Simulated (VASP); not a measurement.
# GaP in VASP: notebook

The runs below take GaP through single point, with PBE.

Everything below comes from runs of VASP 6.6.1. Logs are shortened: lines on timing, memory, paths and dates and some standing lists are left out, and cuts for length are marked.

## Step 1: The cell of the first run

It takes space group F-43m (No. 216, cubic). Conventional cell: a = 5.451 Å, b = 5.451 Å, c = 5.451 Å, α = 90.00°, β = 90.00°, γ = 90.00°. Ga (site symmetry -43m) has 4 P at 2.36 Å within 3.1 Å. Within 3.1 Å of P (site symmetry -43m) lie 4 Ga at 2.36 Å.

## Step 2: Single point, PBE

INCAR reads:

```
SYSTEM = GaP
  PREC = Accurate
  ENCUT = 500
  EDIFF = 1E-6
  ISMEAR = 0
  SIGMA = 0.01
  LREAL = .FALSE.
  LASPH = .TRUE.
  NELM = 120
  ALGO = Normal
  ISIF = 2
  LWAVE = .FALSE.
  LCHARG = .TRUE.
  GGA = PE
  LELF = .TRUE.
  LVHAR = .TRUE.
  NBANDS = 16
  GGA_COMPAT = .FALSE.
```

KPOINTS reads:

```
Automatic mesh
0
G
  4 4 4
  0 0 0
```

POSCAR reads:

```
GaP
1.0
    0.0000000000      2.7253992874      2.7253992874
    2.7253992874      0.0000000000      2.7253992874
    2.7253992874      2.7253992874      0.0000000000
Ga P
1 1
Direct
    0.0000000000      0.0000000000      0.0000000000
    0.2500000000      0.2500000000      0.2500000000
```

Potentials or basis: VASP PAW PBE potentials, release 64 (Ga_d, P).

On the command line:

```sh
$ cat potpaw_PBE.64/Ga_d/POTCAR potpaw_PBE.64/P/POTCAR > POTCAR
$ mpirun -np 1 vasp_std > vasp.out
```

OUTCAR:

```text
SYSTEM = GaP
   PREC = Accurate
   ENCUT = 500
   EDIFF = 1E-6
   ISMEAR = 0
   LREAL = .FALSE.
   LASPH = .TRUE.
   NELM = 120
   ISIF = 2
   GGA = PE

 ion  position               nearest neighbor table
   1  0.000  0.000  0.000-   2 2.36   2 2.36   2 2.36   2 2.36
   2  0.250  0.250  0.250-   1 2.36   1 2.36   1 2.36   1 2.36

  LATTYP: Found a face centered cubic cell.
 ALAT       =     5.4507985748

  Lattice vectors:

 A1 = (   0.0000000000,   2.7253992874,   2.7253992874)
 A2 = (   2.7253992874,   0.0000000000,   2.7253992874)
 A3 = (   2.7253992874,   2.7253992874,   0.0000000000)

Analysis of symmetry for initial positions (statically):
=====================================================================
 Subroutine PRICEL returns:
 Original cell was already a primitive cell.

 Routine SETGRP: Setting up the symmetry group for a
 face centered cubic supercell.

 Subroutine GETGRP returns: Found 24 space group operations
 (whereof 24 operations were pure point group operations)
 out of a pool of 48 trial point group operations.

The static configuration has the point symmetry T_d .

Analysis of symmetry for dynamics (positions and initial velocities):
=====================================================================
 Subroutine PRICEL returns:
 Original cell was already a primitive cell.

 Routine SETGRP: Setting up the symmetry group for a
 face centered cubic supercell.

 Subroutine GETGRP returns: Found 24 space group operations
 (whereof 24 operations were pure point group operations)
 out of a pool of 48 trial point group operations.

The dynamic configuration has the point symmetry T_d .

 Subroutine INISYM returns: Found 24 space group operations
 (whereof 24 operations are pure point group operations),
 and found     1 'primitive' translations

----------------------------------------------------------------------------------------

                                     Primitive cell

  volume of cell :      40.4874

  direct lattice vectors                    reciprocal lattice vectors
     0.000000000  2.725399287  2.725399287    -0.183459357  0.183459357  0.183459357
     2.725399287  0.000000000  2.725399287     0.183459357 -0.183459357  0.183459357
     2.725399287  2.725399287  0.000000000     0.183459357  0.183459357 -0.183459357

  length of vectors
     3.854296635  3.854296635  3.854296635     0.317760927  0.317760927  0.317760927

  position of ions in fractional coordinates (direct lattice)
     0.000000000  0.000000000  0.000000000
     0.250000000  0.250000000  0.250000000

  ion indices of the primitive-cell ions
   primitive index   ion index
                 1           1
                 2           2

----------------------------------------------------------------------------------------

 KPOINTS: Automatic mesh

Automatic generation of k-mesh.
 Grid dimensions read from file:
 generate k-points for:    4    4    4

 Generating k-lattice:

  Cartesian coordinates                     Fractional coordinates (reciprocal lattice)
    -0.045864839  0.045864839  0.045864839     0.250000000  0.000000000  0.000000000
     0.045864839 -0.045864839  0.045864839     0.000000000  0.250000000  0.000000000
     0.045864839  0.045864839 -0.045864839     0.000000000  0.000000000  0.250000000

  Length of vectors
     0.079440232  0.079440232  0.079440232

  Shift w.r.t. Gamma in fractional coordinates (k-lattice)
     0.000000000  0.000000000  0.000000000

 Subroutine IBZKPT returns following result:
 ===========================================

 Found      8 irreducible k-points:

 Following reciprocal coordinates:
            Coordinates               Weight
  0.000000  0.000000  0.000000      1.000000
  0.250000  0.000000  0.000000      8.000000
  0.500000  0.000000  0.000000      4.000000
  0.250000  0.250000  0.000000      6.000000
  0.500000  0.250000  0.000000     24.000000
 -0.250000  0.250000  0.000000     12.000000
  0.500000  0.500000  0.000000      3.000000
 -0.250000  0.500000  0.250000      6.000000
   k-points           NKPTS =      8   k-points in BZ     NKDIM =      8   number of bands    NBANDS=     16
   number of dos      NEDOS =    301   number of ions     NIONS =      2
   total plane-waves  NPLWV =  21952
   dimension x,y,z NGX =    28 NGY =   28 NGZ =   28
   dimension x,y,z NGXF=    56 NGYF=   56 NGZF=   56
   ions per type =               1   1
   NGX,Y,Z   is equivalent  to a cutoff of  12.08, 12.08, 12.08 a.u.
   NGXF,Y,Z  is equivalent  to a cutoff of  24.15, 24.15, 24.15 a.u.
 SYSTEM =  GaP
   PREC   = accura    normal or accurate (medium, high low for compatibility)
   ISTART =      0    job   : 0-new  1-cont  2-samecut
   ICHARG =      2    charge: 1-file 2-atom 10-const
   ISPIN  =      1    spin polarized calculation?
   LNONCOLLINEAR =      F non collinear calculations
   LSORBIT =      F    spin-orbit coupling
   LASPH  =      T    aspherical Exc in radial PAW
   ENCUT  =  500.0 eV  36.75 Ry    6.06 a.u.   7.03  7.03  7.03*2*pi/ulx,y,z
   NELM   =    120;   NELMIN=  2; NELMDL= -5     # of ELM steps
   EDIFF  = 0.1E-05   stopping-criterion for ELM
   LREAL  =      F    real-space projection
   EDIFFG = 0.1E-04   stopping-criterion for IOM
   NSW    =      0    number of steps for IOM
   IBRION =     -1    ionic relax: 0-MD 1-quasi-New 2-CG
   NFREE  =      0    steps in history (QN), initial steepest desc. (CG)
   ISIF   =      2    stress and relaxation
   ISYM   =      2    0-nonsym 1-usesym 2-fastsym
   POTIM  = 0.5000    time-step for ionic-motion
   TEBEG  =    0.0;   TEEND  =   0.0 temperature during run
   PSTRESS=    0.0 pullay stress
   NELECT =      18.0000    total number of electrons
   NUPDOWN=      -1.0000    fix difference up-down
   EMIN   =  10.00;   EMAX   =-10.00  energy-range for DOS
   EFERMI =   0.00;   METHOD = LEGACY
   ISMEAR =     0;   SIGMA  =   0.01  broadening in eV -4-tet -1-fermi 0-gaus
   EFERMI_NEDOS =   21; number of points for ismear=-14 and -15
   IALGO  =     38    algorithm
   IMIX   =      4    mixing-type and parameters
     AMIX     =   0.40;   BMIX     =  1.00
     AMIX_MAG =   1.60;   BMIX_MAG =  1.00
  volume/ion in A,a.u.               =      20.24       136.61
  Fermi-wavevector in a.u.,A,eV,Ry     =   1.249469  2.361154 21.241050  1.561173
  Thomas-Fermi vector in A             =   2.383508
   LORBIT       =      0    0 simple, 1 ext, 2 COOP (PROOUT), +10 PAW based schemes
   GGA     = PE    functional components
   LHFCALC =     F    Hartree Fock is set to
   AEXX    =    0.0000 exact exchange contribution
   IVDW    =     0    specifies the selected vdW correction
   LEPSILON=     F    determine dielectric tensor
   LRPA    =     F    only Hartree local field effects (RPA)
 non-spin polarized calculation
 Gauss-broadening in eV      SIGMA  =   0.01
  energy-cutoff  :      500.00
  volume of cell :       40.49
 maximum number of plane-waves:      1056
   NGX = 13   NGY = 13   NGZ = 13

 number of electron      18.0000016 magnetization

 Free energy of the ion-electron system (eV)
  ---------------------------------------------------
  ext. energy  EPLUGINS =         0.00000000
  ---------------------------------------------------
  free energy    TOTEN  =        -8.97610012 eV

  energy without entropy =       -8.97610012  energy(sigma->0) =       -8.97610012

 E-fermi :   4.7469     XC(G=0):  -9.8100

 val. band max:        4.6971317649   @ k =   0.0000   0.0000   0.0000
 cond. band min:       6.3260832627   @ k =   0.5000   0.5000   0.0000
 fundamental gap:      1.6289514977
 Fermi energy:         4.7469432286

 k-point     1 :       0.0000    0.0000    0.0000
  band No.  band energies     occupation
      1      -9.9006      2.00000
      2      -9.9006      2.00000
      3      -9.9006      2.00000
      4      -9.8023      2.00000
      5      -9.8023      2.00000
      6      -7.8018      2.00000
      7       4.6971      2.00000
      8       4.6971      2.00000
      9       4.6971      2.00000
     10       6.5127      0.00000
     11       8.5558      0.00000
     12       8.5558      0.00000
     13       8.5558      0.00000
     14      13.4886      0.00000
     15      14.4600      0.00000
     16      14.4600      0.00000

 k-point     2 :       0.2500    0.0000    0.0000
  band No.  band energies     occupation
      1      -9.9432      2.00000
      2      -9.8860      2.00000
      3      -9.8860      2.00000
      4      -9.8010      2.00000
      5      -9.8010      2.00000
      6      -7.0256      2.00000
      7       0.8100      2.00000
      8       4.0306      2.00000
      9       4.0306      2.00000
     10       6.8345      0.00000
     11       9.4155      0.00000
     12       9.4155      0.00000
     13      11.0431      0.00000
     14      13.6543      0.00000
     15      13.6543      0.00000
     16      14.6055      0.00000

 k-point     3 :       0.5000    0.0000    0.0000
  band No.  band energies     occupation
      1      -9.9802      2.00000
      2      -9.8761      2.00000
      3      -9.8761      2.00000
      4      -9.7949      2.00000
      5      -9.7949      2.00000
      6      -5.7311      2.00000
      7      -1.9541      2.00000
      8       3.5736      2.00000
      9       3.5736      2.00000
     10       6.3508      0.00000
     11       9.3901      0.00000
     12       9.3901      0.00000
     13      12.9680      0.00000
     14      15.5873      0.00000
     15      16.3664      0.00000
     16      16.3664      0.00000

 k-point     4 :       0.2500    0.2500    0.0000
  band No.  band energies     occupation
      1      -9.9664      2.00000
      2      -9.8690      2.00000
      3      -9.8690      2.00000
      4      -9.8183      2.00000
      5      -9.7915      2.00000
      6      -6.7637      2.00000
      7       1.0141      2.00000
      8       3.0060      2.00000
      9       3.0060      2.00000
     10       6.8541      0.00000
     11       8.4027      0.00000
     12      11.4313      0.00000
     13      11.4313      0.00000
     14      12.4934      0.00000
     15      15.4121      0.00000
     16      17.3817      0.00000

 k-point     5 :       0.5000    0.2500    0.0000
  band No.  band energies     occupation
      1      -9.9915      2.00000
      2      -9.8621      2.00000
      3      -9.8542      2.00000
      4      -9.8169      2.00000
      5      -9.7897      2.00000
      6      -5.4079      2.00000
      7      -1.4498      2.00000
      8       1.4507      2.00000
      9       2.6564      2.00000
     10       7.1363      0.00000
     11       9.6125      0.00000
     12      11.2770      0.00000
     13      11.7462      0.00000
     14      15.5373      0.00000
     15      16.4613      0.00000
     16      17.8951      0.00000

 k-point     6 :      -0.2500    0.2500    0.0000
  band No.  band energies     occupation
      1      -9.9748      2.00000
      2      -9.8719      2.00000
      3      -9.8672      2.00000
      4      -9.8036      2.00000
      5      -9.8004      2.00000
      6      -5.9194      2.00000
      7      -0.7257      2.00000
      8       1.2895      2.00000
      9       3.4887      2.00000
     10       7.8442      0.00000
     11      10.3879      0.00000
     12      10.5223      0.00000
     13      10.9780      0.00000
     14      12.9969      0.00000
     15      15.7615      0.00000
     16      18.0141      0.00000

 k-point     7 :       0.5000    0.5000    0.0000
  band No.  band energies     occupation
      1     -10.0160      2.00000
      2      -9.8378      2.00000
      3      -9.8357      2.00000
      4      -9.8357      2.00000
      5      -9.7806      2.00000
      6      -4.8253      2.00000
      7      -2.0801      2.00000
      8       2.0036      2.00000
      9       2.0036      2.00000
     10       6.3261      0.00000
     11       6.4985      0.00000
     12      15.2751      0.00000
     13      15.2751      0.00000
     14      15.8989      0.00000
     15      17.0786      0.00000
     16      17.6847      0.00000

 k-point     8 :      -0.2500    0.5000    0.2500
  band No.  band energies     occupation
      1      -9.9966      2.00000
      2      -9.8625      2.00000
      3      -9.8412      2.00000
      4      -9.8173      2.00000
      5      -9.7935      2.00000
      6      -4.7326      2.00000
      7      -1.8745      2.00000
      8       1.1104      2.00000
      9       1.2622      2.00000
     10       9.3909      0.00000
     11       9.5485      0.00000
     12      10.7784      0.00000
     13      10.8390      0.00000
     14      16.2904      0.00000
     15      16.5806      0.00000
     16      18.4153      0.00000

------------------------ aborting loop because EDIFF is reached ----------------------------------------

  FORCE on cell =-STRESS in cart. coord.  units (eV):
  Direction    XX          YY          ZZ          XY          YZ          ZX
  --------------------------------------------------------------------------------------
  -------------------------------------------------------------------------------------
  Total        0.7133631      0.7133631      0.7133631      0.0000000      0.0000000      0.0000000
  in kB       28.2293439     28.2293439     28.2293439      0.0000000      0.0000000      0.0000000
  external PRESSURE =      28.2293439 kB  Pullay stress =       0.0000000 kB

 VOLUME and BASIS-vectors are now :
 -----------------------------------------------------------------------------
  energy-cutoff  :      500.00
  volume of cell :       40.49
      direct lattice vectors                 reciprocal lattice vectors
     0.000000000  2.725399287  2.725399287    -0.183459357  0.183459357  0.183459357
     2.725399287  0.000000000  2.725399287     0.183459357 -0.183459357  0.183459357
     2.725399287  2.725399287  0.000000000     0.183459357  0.183459357 -0.183459357

 POSITION                                       TOTAL-FORCE (eV/Angst)
 -----------------------------------------------------------------------------------
      0.00000      0.00000      0.00000         0.000000     -0.000000     -0.000000
      1.36270      1.36270      1.36270        -0.000000      0.000000      0.000000
 -----------------------------------------------------------------------------------
    total drift:                                0.000001      0.000001      0.000001

  FREE ENERGIE OF THE ION-ELECTRON SYSTEM (eV)
  ---------------------------------------------------
  free  energy   TOTEN  =        -8.9761001151 eV

  energy  without entropy=       -8.9761001151  energy(sigma->0) =       -8.97610012
```

Run time: 8.2 s. Hardware: 1 thread of AMD EPYC 9R45 (Zen 5), shared host; peak memory 0.12 GiB.

Results:

| Item | Value |
| --- | --- |
| Free energy | -8.9761 eV |
| Pressure | 2.8 GPa |
| Band gap on the k mesh | 1.63 eV, indirect (least direct gap 1.82 eV) |

Caveat: the k points lie up to 0.50 Å⁻¹ apart. As with any semilocal functional, this PBE gap is likely too small.

## Step 3: Single point, PBE (epitaxial 111 strain -3.0%)

INCAR reads:

```
  PREC = Accurate
  ENCUT = 500
  EDIFF = 1E-6
  ISMEAR = 0
  SIGMA = 0.01
  LREAL = False
  LASPH = True
  NELM = 120
  ALGO = Normal
  ISIF = 2
  LWAVE = False
  LCHARG = True
  GGA = PE
  LELF = True
  LVHAR = True
  NBANDS = 16
  GGA_COMPAT = False
```

KPOINTS reads:

```
regular mesh
0
Gamma
  4 4 4
```

POSCAR reads:

```
GaP
1.0
    0.0791212476      2.7227585564      2.7227585564
    2.7227585564      0.0791212476      2.7227585564
    2.7227585564      2.7227585564      0.0791212476
Ga P
1 1
Direct
    0.0020632664      0.0020632664      0.0020632664
    0.2479367336      0.2479367336      0.2479367336
```

Potentials or basis: VASP PAW PBE potentials, release 64 (Ga_d, P).

On the command line:

```sh
$ cat potpaw_PBE.64/Ga_d/POTCAR potpaw_PBE.64/P/POTCAR > POTCAR
$ mpirun -np 1 vasp_std > vasp.out
```

Run time: 11 s. Hardware: 1 thread of AMD EPYC 9R45 (Zen 5), shared host; peak memory 0.12 GiB.

It converged, with:

- Free energy: -8.8932 eV
- Pressure: 7.6 GPa
- Largest force: 0.013 eV/Å
- Band gap on the k mesh: 1.23 eV, indirect (least direct gap 1.91 eV)

Forces in eV/Å, atoms in the order of the input:
```
Ga   0.007  0.007  0.007
P   -0.007 -0.007 -0.007
```

Stress tensor (GPa, compression positive):
```
 7.56 -2.17 -2.17
-2.17  7.56 -2.17
-2.17 -2.17  7.56
```

Levels at points of the mesh, in eV from the valence-band top:
```
           k point  band 5  band 6  band 7  band 8  band 9  band 10  band 11  band 12  band 13  band 14
(0.00, 0.00, 0.00)  -14.71  -13.00   -0.41    0.00    0.00     1.91     3.54     3.89     3.89     8.89
(0.50, 0.00, 0.00)  -14.70  -10.70   -7.03   -1.51   -1.29     1.50     4.39     4.57     8.12    10.98
(0.50, 0.50, 0.00)  -14.68   -9.80   -7.14   -3.18   -2.80     1.23     1.78    10.63    10.65    11.63
(0.50, 0.50, 0.50)  -14.70  -10.97   -7.17   -1.09   -1.09     2.13     4.77     4.77     8.42    10.88
```

Caveat: the k points lie up to 0.51 Å⁻¹ apart; the cell differs from its parent crystal (epitaxial 111 strain -3.0%).
